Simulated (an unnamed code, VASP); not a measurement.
# One calculation of AlAs, two programs

```
CELL_PARAMETERS angstrom
0.00000 2.83040 2.83040
2.83040 0.00000 2.83040
2.83040 2.83040 0.00000
ATOMIC_POSITIONS crystal
Al 0.00000 0.00000 0.00000
As 0.25000 0.25000 0.25000
```

Alike in both runs: task relaxation of cell and atoms; functional PBE; k mesh 8 × 8 × 8; occupations gaussian, width 0.02 eV; no spin polarisation.

|  | VASP | unnamed code |
| --- | --- | --- |
| version | VASP 6.6.1 | unnamed code |
| potentials or method | VASP PAW PBE potentials, release 64 (Al, As) | scalar-relativistic, plane waves, PAW |
| plane-wave cutoff (eV) | 500 | 420 |
| valence electrons in the cell | 8 | 18 |

The unnamed code gave:

* gap on the k mesh at the Fermi level, each at its own relaxed structure (eV): 1.50
* relaxed volume (Å³/atom): 23.49
* relaxed length of the cell vector where the two differ most in proportion (Å): 4.050

Question: Estimate VASP's values.

Answer: gap on the k mesh at the Fermi level, each at its own relaxed structure (eV): 1.50; relaxed volume (Å³/atom): 23.55; relaxed length of the cell vector where the two differ most in proportion (Å): 4.054.

VASP's potentials hold 8 valence electrons a cell and the unnamed code's 18, so a difference there can come from the potentials and not from the codes.

Time and hardware:

- unnamed code: 7.2 s of wall time on 1 thread of an Arm Neoverse V2, started by `dft run input.yaml --threads 1 --pin off --max-ram 2560MiB --backend cpu --events-out ev --progress --plain --runs-dir out`.

Each time is that of a single run on a host shared with other jobs, which can slow it. The unnamed code's time covers its whole relaxation, of 4 steps. The unnamed code was a development build.
